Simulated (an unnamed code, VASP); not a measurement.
# One calculation of Cd2S, two programs

```
Cd S
1.0
     3.96267    0.00000    0.00000
    -1.98134    3.43177    0.00000
     0.00000    0.00000    5.80919
Cd S
2 1
Direct
  0.66667 0.33333 0.57873
  0.33333 0.66667 0.93272
  0.33333 0.66667 0.36571
```

Alike in both runs: task relaxation of cell and atoms; functional PBE; k mesh 12 × 12 × 6; occupations gaussian, width 0.01 eV; no spin polarisation.

|  | VASP | unnamed code |
| --- | --- | --- |
| version | VASP 6.6.1 | unnamed code |
| potentials or method | VASP PAW PBE potentials, release 64 (Cd, S) | scalar-relativistic, plane waves, PAW |
| plane-wave cutoff (eV) | 600 | 420 |
| valence electrons in the cell | 30 | 46 |

```tsv
	VASP	unnamed code	unnamed code less VASP
gap on the k mesh at the Fermi level, each at its own relaxed structure (eV)	0.13	0.12	-0.007
relaxed volume (Å³/atom)	26.42	26.31	-0.109
relaxed length of the cell vector where the two differ most in proportion (Å)	3.968	3.961	-0.0063
```

VASP's potentials hold 30 valence electrons a cell and the unnamed code's 46, so a difference there can come from the potentials and not from the codes.

Run times:

- unnamed code: 21 s of wall time on 1 thread of an AMD EPYC 9B45 (Zen 5), started by `dft run input.yaml --threads 1 --pin off --max-ram 2560MiB --backend cpu --events-out ev --progress --plain --runs-dir out`.

Each time is that of a single run on a host shared with other jobs, which can slow it. The unnamed code's time covers its whole relaxation, of 4 steps. The unnamed code was a development build.
